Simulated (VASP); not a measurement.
# C (Cmmm) in VASP: a series of runs

Runs on C. Level: r2SCAN. Tasks: single point.

Everything below comes from runs of VASP 6.6.1. Logs are shortened: lines on timing, memory, paths and dates and some standing lists are left out, and cuts for length are marked.

### Step 1. The cell of the first run

Symmetry: Cmmm, No. 65, orthorhombic system. Conventional cell: a = 4.559 Å, b = 8.739 Å, c = 2.505 Å, α = 90.00°, β = 90.00°, γ = 90.00°. Within 2.1 Å of C (site symmetry m) lie 4 C at 1.54 to 1.69 Å. C (site symmetry m) has 4 C at 1.54 to 1.68 Å within 2.1 Å.

### Step 2. Single point, r2SCAN (strain +0.0750 x Voigt [1, 0, 0, 0, 0, 0])

POSCAR reads:

```
C
1.0
    2.2796434366     -4.3694582406      0.0000000000
    2.2796434366      4.3694582406      0.0000000000
    0.0000000000      0.0000000000      2.5047085935
C
8
Direct
    0.6481731446      0.9813388589      0.0000000000
    0.3518268554      0.0186611411      0.0000000000
    0.0186611411      0.3518268554      0.0000000000
    0.9813388589      0.6481731446      0.0000000000
    0.4047354045      0.2263276525      0.5000000000
    0.5952645955      0.7736723475      0.5000000000
    0.7736723475      0.5952645955      0.5000000000
    0.2263276525      0.4047354045      0.5000000000
```

INCAR.step1 reads:

```
PREC = Accurate
ENCUT = 520
ISMEAR = 0
SIGMA = 0.05
LREAL = F
LASPH = T
NELM = 80
NBANDS = 26
GGA = PE
ALGO = Normal
EDIFF = 1E-4
LWAVE = T
LCHARG = F
```

INCAR.step2 reads:

```
PREC = Accurate
ENCUT = 520
EDIFF = 1E-6
ISMEAR = 0
SIGMA = 0.05
LREAL = F
LASPH = T
NELM = 80
ALGO = Normal
ISIF = 2
LWAVE = F
LCHARG = T
METAGGA = R2SCAN
LMIXTAU = T
LELF = T
LVHAR = T
NBANDS = 26
ISTART = 1
```

KPOINTS reads:

```
Automatic mesh
0
Gamma
  6 6 10
```

Potentials or basis: VASP PAW PBE potentials, release 64 (C).

Run with:

```bash
> cat potpaw_PBE.64/C/POTCAR > POTCAR
> cp INCAR.step1 INCAR
> mpirun -np 1 vasp_std > vasp.out
> cp INCAR.step2 INCAR
> mpirun -np 1 vasp_std > vasp.out
```

OUTCAR:

```text
PREC = Accurate
   ENCUT = 520
   EDIFF = 1E-6
   ISMEAR = 0
   LREAL = F
   LASPH = T
   NELM = 80
   ISIF = 2
   METAGGA = R2SCAN
   ISTART = 1

 ion  position               nearest neighbor table
   1  0.648  0.981  0.000-   6 1.54   6 1.54   2 1.57   3 1.69
   2  0.352  0.019  0.000-   5 1.54   5 1.54   1 1.57   4 1.69
   3  0.019  0.352  0.000-   8 1.54   8 1.54   4 1.57   1 1.69
   4  0.981  0.648  0.000-   7 1.54   7 1.54   3 1.57   2 1.69
   5  0.405  0.226  0.500-   2 1.54   2 1.54   8 1.56   7 1.68
   6  0.595  0.774  0.500-   1 1.54   1 1.54   7 1.56   8 1.68
   7  0.774  0.595  0.500-   4 1.54   4 1.54   6 1.56   5 1.68
   8  0.226  0.405  0.500-   3 1.54   3 1.54   5 1.56   6 1.68

  LATTYP: Found a base centered orthorhombic cell.
 ALAT       =     4.5592868732
 B/A-ratio  =     1.9167288052
 C/A-ratio  =     0.5493641140

  Lattice vectors:

 A1 = (   2.2796434366,  -4.3694582406,   0.0000000000)
 A2 = (   2.2796434366,   4.3694582406,   0.0000000000)
 A3 = (   0.0000000000,   0.0000000000,   2.5047085935)

Analysis of symmetry for initial positions (statically):
=====================================================================
 Subroutine PRICEL returns:
 Original cell was already a primitive cell.

 Routine SETGRP: Setting up the symmetry group for a
 base centered orthorhombic supercell.

 Subroutine GETGRP returns: Found  8 space group operations
 (whereof  8 operations were pure point group operations)
 out of a pool of  8 trial point group operations.

The static configuration has the point symmetry D_2h.

Analysis of symmetry for dynamics (positions and initial velocities):
=====================================================================
 Subroutine PRICEL returns:
 Original cell was already a primitive cell.

 Routine SETGRP: Setting up the symmetry group for a
 base centered orthorhombic supercell.

 Subroutine GETGRP returns: Found  8 space group operations
 (whereof  8 operations were pure point group operations)
 out of a pool of  8 trial point group operations.

The dynamic configuration has the point symmetry D_2h.

 Subroutine INISYM returns: Found  8 space group operations
 (whereof  8 operations are pure point group operations),
 and found     1 'primitive' translations

----------------------------------------------------------------------------------------

                                     Primitive cell

  volume of cell :      49.8978

  direct lattice vectors                    reciprocal lattice vectors
     2.279643437 -4.369458241  0.000000000     0.219332546 -0.114430662  0.000000000
     2.279643437  4.369458241  0.000000000     0.219332546  0.114430662  0.000000000
     0.000000000  0.000000000  2.504708594     0.000000000  0.000000000  0.399248041

  length of vectors
     4.928381024  4.928381024  2.504708594     0.247388646  0.247388646  0.399248041

  position of ions in fractional coordinates (direct lattice)
     0.648173145  0.981338859  0.000000000
     0.351826855  0.018661141  0.000000000
     0.018661141  0.351826855  0.000000000
     0.981338859  0.648173145  0.000000000
     0.404735405  0.226327652  0.500000000
     0.595264595  0.773672348  0.500000000
     0.773672348  0.595264595  0.500000000
     0.226327652  0.404735405  0.500000000

  ion indices of the primitive-cell ions
   primitive index   ion index
                 1           1
                 2           2
                 3           3
                 4           4
                 5           5
                 6           6
                 7           7
                 8           8

----------------------------------------------------------------------------------------

 KPOINTS: Automatic mesh

Automatic generation of k-mesh.
 Grid dimensions read from file:
 generate k-points for:    6    6   10

 Generating k-lattice:

  Cartesian coordinates                     Fractional coordinates (reciprocal lattice)
     0.036555424 -0.019071777  0.000000000     0.166666667 -0.000000000  0.000000000
     0.036555424  0.019071777  0.000000000    -0.000000000  0.166666667  0.000000000
     0.000000000  0.000000000  0.039924804     0.000000000  0.000000000  0.100000000

  Length of vectors
     0.041231441  0.041231441  0.039924804

  Shift w.r.t. Gamma in fractional coordinates (k-lattice)
     0.000000000  0.000000000  0.000000000

 Subroutine IBZKPT returns following result:
 ===========================================

 Found     78 irreducible k-points:

 Following reciprocal coordinates:
            Coordinates               Weight
  0.000000  0.000000  0.000000      1.000000
  0.166667 -0.000000  0.000000      4.000000
  0.333333  0.000000  0.000000      4.000000
  0.500000 -0.000000  0.000000      2.000000
  0.166667  0.166667  0.000000      2.000000
  0.333333  0.166667  0.000000      4.000000
[... 16 lines left out ...]
  0.333333  0.333333  0.100000      4.000000
  0.500000  0.333333  0.100000      8.000000
 [... further k-points ...]
   k-points           NKPTS =     78   k-points in BZ     NKDIM =     78   number of bands    NBANDS=     26
   number of dos      NEDOS =    301   number of ions     NIONS =      8
   total plane-waves  NPLWV =  32000
   dimension x,y,z NGX =    40 NGY =   40 NGZ =   20
   dimension x,y,z NGXF=    80 NGYF=   80 NGZF=   40
   ions per type =               8
   NGX,Y,Z   is equivalent  to a cutoff of  13.49, 13.49, 13.27 a.u.
   NGXF,Y,Z  is equivalent  to a cutoff of  26.99, 26.99, 26.55 a.u.
 SYSTEM =  unknown system
   PREC   = accura    normal or accurate (medium, high low for compatibility)
   ISTART =      1    job   : 0-new  1-cont  2-samecut
   ICHARG =      0    charge: 1-file 2-atom 10-const
   ISPIN  =      1    spin polarized calculation?
   LNONCOLLINEAR =      F non collinear calculations
   LSORBIT =      F    spin-orbit coupling
   LASPH  =      T    aspherical Exc in radial PAW
   ENCUT  =  520.0 eV  38.22 Ry    6.18 a.u.   9.16  9.16  4.66*2*pi/ulx,y,z
   NELM   =     80;   NELMIN=  2; NELMDL=  0     # of ELM steps
   EDIFF  = 0.1E-05   stopping-criterion for ELM
   LREAL  =      F    real-space projection
   EDIFFG = 0.1E-04   stopping-criterion for IOM
   NSW    =      0    number of steps for IOM
   IBRION =     -1    ionic relax: 0-MD 1-quasi-New 2-CG
   NFREE  =      0    steps in history (QN), initial steepest desc. (CG)
   ISIF   =      2    stress and relaxation
   ISYM   =      2    0-nonsym 1-usesym 2-fastsym
   POTIM  = 0.5000    time-step for ionic-motion
   TEBEG  =    0.0;   TEEND  =   0.0 temperature during run
   PSTRESS=    0.0 pullay stress
   NELECT =      32.0000    total number of electrons
   NUPDOWN=      -1.0000    fix difference up-down
   EMIN   =  10.00;   EMAX   =-10.00  energy-range for DOS
   EFERMI =   0.00;   METHOD = LEGACY
   ISMEAR =     0;   SIGMA  =   0.05  broadening in eV -4-tet -1-fermi 0-gaus
   EFERMI_NEDOS =   21; number of points for ismear=-14 and -15
   IALGO  =     38    algorithm
   IMIX   =      4    mixing-type and parameters
     AMIX     =   0.40;   BMIX     =  1.00
     AMIX_MAG =   1.60;   BMIX_MAG =  1.00
  volume/ion in A,a.u.               =       6.24        42.09
  Fermi-wavevector in a.u.,A,eV,Ry     =   1.411771  2.667860 27.117735  1.993097
  Thomas-Fermi vector in A             =   2.533588
   LORBIT       =      0    0 simple, 1 ext, 2 COOP (PROOUT), +10 PAW based schemes
   METAGGA = R2SCAN    functional components
   LHFCALC =     F    Hartree Fock is set to
   AEXX    =    0.0000 exact exchange contribution
   IVDW    =     0    specifies the selected vdW correction
   LEPSILON=     F    determine dielectric tensor
   LRPA    =     F    only Hartree local field effects (RPA)
 non-spin polarized calculation
 Gauss-broadening in eV      SIGMA  =   0.05
  energy-cutoff  :      520.00
  volume of cell :       49.90
 maximum number of plane-waves:      1368
 NGX is ok and might be reduce to    40

 number of electron      32.0000004 magnetization

 Free energy of the ion-electron system (eV)
  ---------------------------------------------------
  ext. energy  EPLUGINS =         0.00000000
  ---------------------------------------------------
  free energy    TOTEN  =       -76.71724248 eV

  energy without entropy =      -76.71724248  energy(sigma->0) =      -76.71724248

 E-fermi :   8.6623     XC(G=0): -13.6803

 val. band max:        8.4561054478   @ k =   0.5000   0.5000   0.0000
 cond. band min:      11.7303242970   @ k =   0.0000   0.0000   0.0000
 fundamental gap:      3.2742188492
 Fermi energy:         8.6622626858

 k-point     1 :       0.0000    0.0000    0.0000
  band No.  band energies     occupation
      1     -13.2914      2.00000
      2      -7.9060      2.00000
      3      -7.7811      2.00000
      4      -7.2249      2.00000
      5      -6.6041      2.00000
      6      -3.2834      2.00000
[... 18 lines left out ...]
     25      18.6578      0.00000
     26      19.4972      0.00000

 k-point     2 :       0.1667   -0.0000    0.0000
  band No.  band energies     occupation
      1     -13.0946      2.00000
      2      -8.6871      2.00000
      3      -8.2367      2.00000
      4      -7.5314      2.00000
      5      -5.5996      2.00000
      6      -2.5002      2.00000
[... 18 lines left out ...]
     25      19.0652      0.00000
     26      19.1930      0.00000

 k-point     3 :       0.3333    0.0000    0.0000
  band No.  band energies     occupation
      1     -12.5203      2.00000
      2     -10.1337      2.00000
      3      -8.6441      2.00000
      4      -7.8129      2.00000
      5      -4.0552      2.00000
      6      -0.8803      2.00000
[... 18 lines left out ...]
     25      18.6101      0.00000
     26      19.2344      0.00000

 k-point     4 :       0.5000   -0.0000    0.0000
  band No.  band energies     occupation
      1     -11.8478      2.00000
      2     -11.1301      2.00000
      3      -8.7954      2.00000
      4      -7.9369      2.00000
      5      -2.5862      2.00000
      6      -1.6642      2.00000
[... 18 lines left out ...]
     25      18.2055      0.00000
     26      18.3948      0.00000

 k-point     5 :       0.1667    0.1667    0.0000
  band No.  band energies     occupation
      1     -12.6880      2.00000
      2      -9.4313      2.00000
      3      -9.1587      2.00000
      4      -7.3136      2.00000
      5      -5.2088      2.00000
      6      -0.5355      2.00000
[... 18 lines left out ...]
     25      18.3551      0.00000
     26      20.2783      0.00000

 k-point     6 :       0.3333    0.1667    0.0000
  band No.  band energies     occupation
      1     -11.9611      2.00000
      2     -10.7070      2.00000
      3      -9.6993      2.00000
      4      -6.9220      2.00000
      5      -4.0016      2.00000
      6      -0.3995      2.00000
[... 427 lines left out ...]
 k-point    21 :      -0.3333    0.1667    0.1000
  band No.  band energies     occupation
      1     -12.5551      2.00000
      2      -9.6037      2.00000
      3      -8.9798      2.00000
      4      -6.1378      2.00000
      5      -4.2873      2.00000
      6      -2.1252      2.00000
[... 18 lines left out ...]
     25      19.1602      0.00000
     26      19.3343      0.00000

 k-point    22 :      -0.1667    0.1667    0.1000
  band No.  band energies     occupation
      1     -12.9231      2.00000
      2      -8.9161      2.00000
      3      -8.1774      2.00000
      4      -6.1752      2.00000
      5      -5.4090      2.00000
      6      -3.0861      2.00000
[... 18 lines left out ...]
     25      18.9567      0.00000
     26      19.4588      0.00000

 k-point    23 :       0.3333    0.3333    0.1000
  band No.  band energies     occupation
      1     -11.2097      2.00000
      2     -10.9865      2.00000
      3     -10.1939      2.00000
      4      -5.4864      2.00000
      5      -3.3826      2.00000
      6      -2.0598      2.00000
[... 18 lines left out ...]
     25      18.6804      0.00000
     26      19.4975      0.00000

 k-point    24 :       0.5000    0.3333    0.1000
  band No.  band energies     occupation
      1     -11.8698      2.00000
      2     -10.8587      2.00000
      3      -9.3512      2.00000
      4      -4.8016      2.00000
      5      -4.0402      2.00000
      6      -1.8822      2.00000
[... 18 lines left out ...]
     25      18.5516      0.00000
     26      19.2637      0.00000

 [... further k-points ...]

------------------------ aborting loop because EDIFF is reached ----------------------------------------

  FORCE on cell =-STRESS in cart. coord.  units (eV):
  Direction    XX          YY          ZZ          XY          YZ          ZX
  --------------------------------------------------------------------------------------
  -------------------------------------------------------------------------------------
  Total      -20.7623164     -0.9841521     -0.1890017      0.0000000      0.0000000      0.0000000
  in kB     -666.6604158    -31.6002907     -6.0686862      0.0000000      0.0000000      0.0000000
  external PRESSURE =    -234.7764643 kB  Pullay stress =       0.0000000 kB

 VOLUME and BASIS-vectors are now :
 -----------------------------------------------------------------------------
  energy-cutoff  :      520.00
  volume of cell :       49.90
      direct lattice vectors                 reciprocal lattice vectors
     2.279643437 -4.369458241  0.000000000     0.219332546 -0.114430662  0.000000000
     2.279643437  4.369458241  0.000000000     0.219332546  0.114430662  0.000000000
     0.000000000  0.000000000  2.504708594     0.000000000  0.000000000  0.399248041

 POSITION                                       TOTAL-FORCE (eV/Angst)
 -----------------------------------------------------------------------------------
      3.71471      1.45575      0.00000        -0.556737     -0.239629      0.000000
      0.84458     -1.45575      0.00000         0.556737      0.239629      0.000000
      0.84458      1.45575      0.00000         0.556737     -0.239629      0.000000
      3.71471     -1.45575      0.00000        -0.556737      0.239629      0.000000
      1.43860     -0.77955      1.25235         0.274946     -0.098159      0.000000
      3.12069      0.77955      1.25235        -0.274946      0.098159     -0.000000
      3.12069     -0.77955      1.25235        -0.274946     -0.098159      0.000000
      1.43860      0.77955      1.25235         0.274946      0.098159      0.000000
 -----------------------------------------------------------------------------------
    total drift:                                0.000000     -0.000000     -0.000000

  FREE ENERGIE OF THE ION-ELECTRON SYSTEM (eV)
  ---------------------------------------------------
  free  energy   TOTEN  =       -76.7172424776 eV

  energy  without entropy=      -76.7172424776  energy(sigma->0) =      -76.71724248
```

Run time: 2.8 min. Hardware: 1 thread of Intel Xeon Platinum 8488C (Sapphire Rapids), shared host; peak memory 0.2 GiB.

Results:

```yaml
Free_energy: -76.7172 eV
Pressure: -23.5 GPa
Largest_force: 0.606 eV/Å
Band_gap_on_the_k_mesh: 3.27 eV (least direct gap 4.07 eV)
```

Forces in eV/Å, atoms in the order of the input:
```
C   -0.557 -0.240  0.000
C    0.557  0.240  0.000
C    0.557 -0.240  0.000
C   -0.557  0.240  0.000
C    0.275 -0.098  0.000
C   -0.275  0.098  0.000
C   -0.275 -0.098  0.000
C    0.275  0.098  0.000
```

Caveat: the cell differs from its parent crystal (strain +0.0750 x Voigt [1, 0, 0, 0, 0, 0]); the stress differs along the axes, from -67 to -1 GPa; the PAW data sets were made with another functional, which shifts forces and pressure a little.

### Step 3. Single point, r2SCAN (strain +0.1125 x Voigt [1, 0, 0, 0, 0, 0])

Changes to POSCAR since step 2:

```diff
@@ -2,4 +2,4 @@
 1.0
-    2.2796434366     -4.3694582406      0.0000000000
-    2.2796434366      4.3694582406      0.0000000000
+    2.3591658821     -4.3694582406      0.0000000000
+    2.3591658821      4.3694582406      0.0000000000
     0.0000000000      0.0000000000      2.5047085935
```

INCAR.step1 reads:

```
PREC     = Accurate       # precision mode
ENCUT    = 520            # plane-wave cutoff, eV
ISMEAR   = 0              # smearing method
SIGMA    = 0.05           # smearing width, eV
LREAL    = F              # projectors in reciprocal space
LASPH    = T              # aspherical terms in the spheres
NELM     = 100            # most SCF steps
NBANDS   = 26             # bands
GGA      = PE             # functional
ALGO     = Normal         # electronic algorithm
EDIFF    = 1E-4           # SCF threshold, eV
LWAVE    = T              # write WAVECAR
LCHARG   = F              # write CHGCAR
```

INCAR.step2 reads:

```
PREC     = Accurate       # precision mode
ENCUT    = 520            # plane-wave cutoff, eV
EDIFF    = 1E-7           # SCF threshold, eV
ISMEAR   = 0              # smearing method
SIGMA    = 0.05           # smearing width, eV
LREAL    = F              # projectors in reciprocal space
LASPH    = T              # aspherical terms in the spheres
NELM     = 100            # most SCF steps
ALGO     = Normal         # electronic algorithm
ISIF     = 2              # what is computed and relaxed
LWAVE    = F              # write WAVECAR
LCHARG   = F              # write CHGCAR
METAGGA  = R2SCAN         # meta-GGA
LMIXTAU  = T            
NBANDS   = 26             # bands
ISTART   = 1
```

KPOINTS is that of step 2.

Potentials or basis: VASP PAW PBE potentials, release 64 (C).

Run with:

```bash
> cat potpaw_PBE.64/C/POTCAR > POTCAR
> cp INCAR.step1 INCAR
> mpirun -np 1 vasp_std > vasp.out
> cp INCAR.step2 INCAR
> mpirun -np 1 vasp_std > vasp.out
```

Wall time 3.1 min (1 thread of Intel Xeon Platinum 8488C (Sapphire Rapids), shared host); peak memory 0.21 GiB.

The run converged. Its results:

- Free energy: -75.8748 eV
- Pressure: -31.3 GPa
- Largest force: 1.169 eV/Å
- Band gap on the k mesh: 2.28 eV (least direct gap 2.99 eV)

Forces on the atoms (eV/Å):
```
C   -1.111 -0.363  0.000
C    1.111  0.363  0.000
C    1.111 -0.363  0.000
C   -1.111  0.363  0.000
C    0.100 -0.120  0.000
C   -0.100  0.120  0.000
C   -0.100 -0.120  0.000
C    0.100  0.120  0.000
```

Stress tensor (GPa, compression positive):
```
-87.69   0.00   0.00
  0.00  -4.94   0.00
  0.00   0.00  -1.23
```

Levels at points of the mesh, in eV from the valence-band top:
| k point | band 12 | band 13 | band 14 | band 15 | band 16 | band 17 | band 18 | band 19 | band 20 | band 21 |
| --- | --- | --- | --- | --- | --- | --- | --- | --- | --- | --- |
| (0.00, 0.00, 0.00) | -2.08 | -1.94 | -1.79 | -0.97 | -0.74 | 2.28 | 6.07 | 6.07 | 6.37 | 6.43 |
| (0.50, 0.00, 0.00) | -3.90 | -2.98 | -2.59 | -1.99 | -1.63 | 4.28 | 6.26 | 6.79 | 7.28 | 7.97 |
| (0.50, 0.50, 0.00) | -3.86 | -3.21 | -0.45 | -0.10 | 0.00 | 3.42 | 4.56 | 5.67 | 6.76 | 7.81 |
| (0.00, 0.00, 0.50) | -5.36 | -4.98 | -4.82 | -3.69 | -3.06 | 6.25 | 6.70 | 7.18 | 8.25 | 8.63 |
| (0.50, 0.00, 0.50) | -5.52 | -4.85 | -4.73 | -4.26 | -2.79 | 3.82 | 4.17 | 5.52 | 6.00 | 7.34 |
| (0.50, 0.50, 0.50) | -5.45 | -5.14 | -4.62 | -4.12 | -4.00 | 4.97 | 5.55 | 6.24 | 6.36 | 6.55 |

Caveat: the cell differs from its parent crystal (strain +0.1125 x Voigt [1, 0, 0, 0, 0, 0]); the stress differs along the axes, from -88 to -1 GPa; the PAW data sets were made with another functional, which shifts forces and pressure a little.
